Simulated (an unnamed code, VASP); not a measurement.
## Two plane-wave programs on Ti

```
Ti
1.0
     0.00000    2.46154    1.54880
     2.46154    0.00000    1.54880
     2.46154    2.46154    0.00000
Ti
1
Direct
  0.00000 0.00000 0.00000
```

Alike in both runs: task single point; functional PBE; k mesh 20 × 20 × 20; occupations gaussian, width 0.15 eV; no spin polarisation.

|  | VASP | unnamed code |
| --- | --- | --- |
| version | VASP 6.6.1 | unnamed code |
| potentials or method | VASP PAW PBE potentials, release 64 (Ti_sv) | scalar-relativistic, plane waves, PAW |
| plane-wave cutoff (eV) | 520 | 520 |
| valence electrons in the cell | 12 | 12 |

```tsv
	VASP	unnamed code	unnamed code less VASP
gap on the k mesh at the Fermi level (eV)	none	none	-
pressure (GPa)	-7.8	-7.6	+0.17
traceless stress, the component that is largest in VASP (GPa)	-0.77	-0.75	+0.022
```

A gap of «none» marks a metal or a gap that the smearing closes. The functional is the same, so the differences come from potentials, cutoffs and numerics.

Cost of the runs:

|  | VASP | unnamed code |
| --- | --- | --- |
| wall time | not given | 15 s |
| run on | 1 core | 1 thread |
| processor | AMD EPYC 9R45 (Zen 5) | Arm Neoverse N1 |
| launch command | `mpirun -np 1 vasp_std > vasp.out` | `dft run input.yaml --threads 1 --pin off --max-ram 2048MiB --backend cpu --events-out ev --progress --plain --runs-dir out` |

Each run was timed once on a host shared with other jobs, which can slow it. A time includes anything else that the run computed. The unnamed code was a development build. These times show the scale of the cost.
